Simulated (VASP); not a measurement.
# Te (I4/mmm) in VASP: single point with r2SCAN

Aim: the single point of Te with r2SCAN.

Everything below comes from runs of VASP 6.6.1. Logs are shortened: lines on timing, memory, paths and dates and some standing lists are left out, and cuts for length are marked.

**1. The cell of the first run**

It takes space group I4/mmm (No. 139, tetragonal). The conventional cell has a = 4.293 Å, b = 4.293 Å, c = 3.541 Å, α = 90.00°, β = 90.00°, γ = 90.00°. Within 4.6 Å of Te (site symmetry 4/mmm) lie 14 Te at 3.51 to 4.29 Å.

**2. Single point, r2SCAN**

Contents of POSCAR:

```
Te
1.0
   -2.1463230000      2.1463230000      1.7706480000
    2.1463230000     -2.1463230000      1.7706480000
    2.1463230000      2.1463230000     -1.7706480000
Te
1
Direct
    0.0000000000      0.0000000000      0.0000000000
```

Contents of INCAR.step1:

```
ALGO = Normal
EDIFF = 1E-5
ENCUT = 550
GGA = PE
GGA_COMPAT = False
ISMEAR = -1
LASPH = True
LCHARG = False
LREAL = False
LWAVE = True
NBANDS = 9
NELM = 120
PREC = Accurate
SIGMA = 0.1
```

Contents of INCAR.step2:

```
ALGO = Normal
EDIFF = 1E-6
ENCUT = 550
GGA_COMPAT = False
ISIF = 2
ISMEAR = -1
ISTART = 1
LASPH = True
LCHARG = False
LMIXTAU = True
LREAL = False
LWAVE = False
METAGGA = R2SCAN
NBANDS = 9
NELM = 120
PREC = Accurate
SIGMA = 0.1
```

Contents of KPOINTS:

```
k-points
0
Gamma
  12 12 12
```

Potentials or basis: VASP PAW PBE potentials, release 64 (Te).

Started as:

```
$ cat potpaw_PBE.64/Te/POTCAR > POTCAR
$ cp INCAR.step1 INCAR
$ mpirun -np 1 vasp_std > vasp.out
$ cp INCAR.step2 INCAR
$ mpirun -np 1 vasp_std > vasp.out
```

OUTCAR:

```text
EDIFF = 1E-6
   ENCUT = 550
   ISIF = 2
   ISMEAR = -1
   ISTART = 1
   LASPH = True
   LREAL = False
   METAGGA = R2SCAN
   NELM = 120
   PREC = Accurate

 ion  position               nearest neighbor table
   1  0.000  0.000  0.000-

  LATTYP: Found a body centered tetragonal cell.
 ALAT       =     4.2926460000
 C/A-ratio  =     0.8249680966

  Lattice vectors:

 A1 = (  -2.1463230000,   2.1463230000,   1.7706480000)
 A2 = (   2.1463230000,  -2.1463230000,   1.7706480000)
 A3 = (   2.1463230000,   2.1463230000,  -1.7706480000)

Analysis of symmetry for initial positions (statically):
=====================================================================
 Subroutine PRICEL returns:
 Original cell was already a primitive cell.

 Routine SETGRP: Setting up the symmetry group for a
 body centered tetragonal supercell.

 Subroutine GETGRP returns: Found 16 space group operations
 (whereof 16 operations were pure point group operations)
 out of a pool of 16 trial point group operations.

The static configuration has the point symmetry D_4h.

Analysis of symmetry for dynamics (positions and initial velocities):
=====================================================================
 Subroutine PRICEL returns:
 Original cell was already a primitive cell.

 Routine SETGRP: Setting up the symmetry group for a
 body centered tetragonal supercell.

 Subroutine GETGRP returns: Found 16 space group operations
 (whereof 16 operations were pure point group operations)
 out of a pool of 16 trial point group operations.

The dynamic configuration has the point symmetry D_4h.

 Subroutine INISYM returns: Found 16 space group operations
 (whereof 16 operations are pure point group operations),
 and found     1 'primitive' translations

----------------------------------------------------------------------------------------

                                     Primitive cell

  volume of cell :      32.6274

  direct lattice vectors                    reciprocal lattice vectors
    -2.146323000  2.146323000  1.770648000     0.000000000  0.232956549  0.282382495
     2.146323000 -2.146323000  1.770648000     0.232956549  0.000000000  0.282382495
     2.146323000  2.146323000 -1.770648000     0.232956549  0.232956549  0.000000000

  length of vectors
     3.514057367  3.514057367  3.514057367     0.366071888  0.366071888  0.329450312

  position of ions in fractional coordinates (direct lattice)
     0.000000000  0.000000000  0.000000000

  ion indices of the primitive-cell ions
   primitive index   ion index
                 1           1

----------------------------------------------------------------------------------------

 KPOINTS: k-points

Automatic generation of k-mesh.
 Grid dimensions read from file:
 generate k-points for:   12   12   12

 Generating k-lattice:

  Cartesian coordinates                     Fractional coordinates (reciprocal lattice)
     0.000000000  0.019413046  0.023531875     0.083333333  0.000000000 -0.000000000
     0.019413046  0.000000000  0.023531875     0.000000000  0.083333333 -0.000000000
     0.019413046  0.019413046  0.000000000     0.000000000  0.000000000  0.083333333

  Length of vectors
     0.030505991  0.030505991  0.027454193

  Shift w.r.t. Gamma in fractional coordinates (k-lattice)
     0.000000000  0.000000000  0.000000000

 Subroutine IBZKPT returns following result:
 ===========================================

 Found    163 irreducible k-points:

 Following reciprocal coordinates:
            Coordinates               Weight
  0.000000  0.000000  0.000000      1.000000
  0.083333 -0.000000  0.000000      8.000000
  0.166667  0.000000  0.000000      8.000000
  0.250000  0.000000  0.000000      8.000000
  0.333333 -0.000000  0.000000      8.000000
  0.416667 -0.000000  0.000000      8.000000
[... 16 lines left out ...]
  0.500000  0.166667  0.000000     16.000000
 -0.416667  0.166667 -0.000000     16.000000
 [... further k-points ...]
   k-points           NKPTS =    163   k-points in BZ     NKDIM =    163   number of bands    NBANDS=      9
   number of dos      NEDOS =    301   number of ions     NIONS =      1
   total plane-waves  NPLWV =  21952
   dimension x,y,z NGX =    28 NGY =   28 NGZ =   28
   dimension x,y,z NGXF=    56 NGYF=   56 NGZF=   56
   ions per type =               1
   NGX,Y,Z   is equivalent  to a cutoff of  13.25, 13.25, 13.25 a.u.
   NGXF,Y,Z  is equivalent  to a cutoff of  26.49, 26.49, 26.49 a.u.
 SYSTEM =  unknown system
   PREC   = accura    normal or accurate (medium, high low for compatibility)
   ISTART =      1    job   : 0-new  1-cont  2-samecut
   ICHARG =      0    charge: 1-file 2-atom 10-const
   ISPIN  =      1    spin polarized calculation?
   LNONCOLLINEAR =      F non collinear calculations
   LSORBIT =      F    spin-orbit coupling
   LASPH  =      T    aspherical Exc in radial PAW
   ENCUT  =  550.0 eV  40.42 Ry    6.36 a.u.   6.72  6.72  6.72*2*pi/ulx,y,z
   NELM   =    120;   NELMIN=  2; NELMDL=  0     # of ELM steps
   EDIFF  = 0.1E-05   stopping-criterion for ELM
   LREAL  =      F    real-space projection
   EDIFFG = 0.1E-04   stopping-criterion for IOM
   NSW    =      0    number of steps for IOM
   IBRION =     -1    ionic relax: 0-MD 1-quasi-New 2-CG
   NFREE  =      0    steps in history (QN), initial steepest desc. (CG)
   ISIF   =      2    stress and relaxation
   ISYM   =      2    0-nonsym 1-usesym 2-fastsym
   POTIM  = 0.5000    time-step for ionic-motion
   TEBEG  =    0.0;   TEEND  =   0.0 temperature during run
   PSTRESS=    0.0 pullay stress
   NELECT =       6.0000    total number of electrons
   NUPDOWN=      -1.0000    fix difference up-down
   EMIN   =  10.00;   EMAX   =-10.00  energy-range for DOS
   EFERMI =   0.00;   METHOD = LEGACY
   ISMEAR =    -1;   SIGMA  =   0.10  broadening in eV -4-tet -1-fermi 0-gaus
   EFERMI_NEDOS =   21; number of points for ismear=-14 and -15
   IALGO  =     38    algorithm
   IMIX   =      4    mixing-type and parameters
     AMIX     =   0.40;   BMIX     =  1.00
     AMIX_MAG =   1.60;   BMIX_MAG =  1.00
  volume/ion in A,a.u.               =      32.63       220.18
  Fermi-wavevector in a.u.,A,eV,Ry     =   0.930960  1.759260 11.791991  0.866687
  Thomas-Fermi vector in A             =   2.057403
   LORBIT       =      0    0 simple, 1 ext, 2 COOP (PROOUT), +10 PAW based schemes
   METAGGA = R2SCAN    functional components
   LHFCALC =     F    Hartree Fock is set to
   AEXX    =    0.0000 exact exchange contribution
   IVDW    =     0    specifies the selected vdW correction
   LEPSILON=     F    determine dielectric tensor
   LRPA    =     F    only Hartree local field effects (RPA)
 non-spin polarized calculation
  energy-cutoff  :      550.00
  volume of cell :       32.63
 maximum number of plane-waves:       979
   NGX = 13   NGY = 13   NGZ = 13

 number of electron       6.0000000 magnetization

 Free energy of the ion-electron system (eV)
  ---------------------------------------------------
  ext. energy  EPLUGINS =         0.00000000
  ---------------------------------------------------
  free energy    TOTEN  =       -24.88488515 eV

  energy without entropy =      -24.85652229  energy(sigma->0) =      -24.87070372

 E-fermi :   5.9745     XC(G=0):  -9.9014

 val. band max:        5.9710772409   @ k =  -0.4167   0.2500   0.0833
 cond. band min:       5.9951707113   @ k =   0.4167   0.0833   0.0833
 fundamental gap:      0.0240934704
 Fermi energy:         5.9744637216

 k-point     1 :       0.0000    0.0000    0.0000
  band No.  band energies     occupation
      1      -7.5309      2.00000
      2       7.9717      0.00000
      3       7.9717      0.00000
      4       9.0087      0.00000
      5      14.2017      0.00000
      6      14.7858      0.00000
      7      17.2894      0.00000
      8      17.3987      0.00000
      9      17.3987      0.00000

 k-point     2 :       0.0833   -0.0000    0.0000
  band No.  band energies     occupation
      1      -7.4077      2.00000
      2       7.6128      0.00000
      3       7.7229      0.00000
      4       8.5307      0.00000
      5      14.4081      0.00000
      6      15.0290      0.00000
      7      16.5367      0.00000
      8      16.6627      0.00000
      9      17.6378      0.00000

 k-point     3 :       0.1667    0.0000    0.0000
  band No.  band energies     occupation
      1      -7.0445      2.00000
      2       6.2830      0.08743
      3       7.1513      0.00002
      4       7.9311      0.00000
      5      14.1906      0.00000
      6      14.2550      0.00000
      7      16.8796      0.00000
      8      17.0188      0.00000
      9      18.4968      0.00000

 k-point     4 :       0.2500    0.0000    0.0000
  band No.  band energies     occupation
      1      -6.4660      2.00000
      2       4.4780      2.00000
      3       6.5265      0.00797
      4       7.4899      0.00000
      5      13.1079      0.00000
      6      13.4250      0.00000
      7      17.6386      0.00000
      8      18.3706      0.00000
      9      19.1390      0.00000
[... 205 lines left out ...]
 k-point    22 :       0.4167    0.1667    0.0000
  band No.  band energies     occupation
      1      -4.5783      2.00000
      2       1.1620      2.00000
      3       4.2135      2.00000
      4       6.4463      0.01771
      5      12.2081      0.00000
      6      14.2966      0.00000
      7      17.1081      0.00000
      8      21.5962      0.00000
      9      21.8271      0.00000

 k-point    23 :       0.5000    0.1667    0.0000
  band No.  band energies     occupation
      1      -5.0025      2.00000
      2       1.8458      2.00000
      3       4.2232      2.00000
      4       6.7225      0.00113
      5      12.3961      0.00000
      6      14.7126      0.00000
      7      17.9409      0.00000
      8      20.0743      0.00000
      9      21.1622      0.00000

 k-point    24 :      -0.4167    0.1667   -0.0000
  band No.  band energies     occupation
      1      -5.6889      2.00000
      2       2.8841      2.00000
      3       4.8227      1.99998
      4       7.1345      0.00002
      5      12.9102      0.00000
      6      15.1955      0.00000
      7      18.4328      0.00000
      8      18.8189      0.00000
      9      19.7757      0.00000

 [... further k-points ...]
[... 5 lines left out ...]
  --------------------------------------------------------------------------------------
  -------------------------------------------------------------------------------------
  Total       -1.2038408     -1.2038408     -0.6734547      0.0000000      0.0000000      0.0000000
  in kB      -59.1149402    -59.1149402    -33.0701810      0.0000000      0.0000000      0.0000000
  external PRESSURE =     -50.4333538 kB  Pullay stress =       0.0000000 kB

 VOLUME and BASIS-vectors are now :
 -----------------------------------------------------------------------------
  energy-cutoff  :      550.00
  volume of cell :       32.63
      direct lattice vectors                 reciprocal lattice vectors
    -2.146323000  2.146323000  1.770648000     0.000000000  0.232956549  0.282382495
     2.146323000 -2.146323000  1.770648000     0.232956549  0.000000000  0.282382495
     2.146323000  2.146323000 -1.770648000     0.232956549  0.232956549  0.000000000

 POSITION                                       TOTAL-FORCE (eV/Angst)
 -----------------------------------------------------------------------------------
      0.00000      0.00000      0.00000         0.000000      0.000000      0.000000
 -----------------------------------------------------------------------------------
    total drift:                               -0.000000      0.000000     -0.000000

  FREE ENERGIE OF THE ION-ELECTRON SYSTEM (eV)
  ---------------------------------------------------
  free  energy   TOTEN  =       -24.8848851479 eV

  energy  without entropy=      -24.8565222891  energy(sigma->0) =      -24.87070372
```

It took 4.3 min on 1 thread of Intel Xeon 8481C, shared host; peak memory 0.19 GiB.

Results:

| Property | Result |
| --- | --- |
| Free energy | -24.8849 eV |
| Pressure | -5.0 GPa |
| Band gap on the k mesh | zero (bands 3 and 4 overlap by 4.61 eV) |

Caveat: the cell stands under tension; the PAW data sets were made with another functional, which shifts forces and pressure a little; spin-orbit coupling is left out, which moves the levels of the heavy elements.

The gap in the log of VASP goes by the Fermi energy; the results here count the filled bands.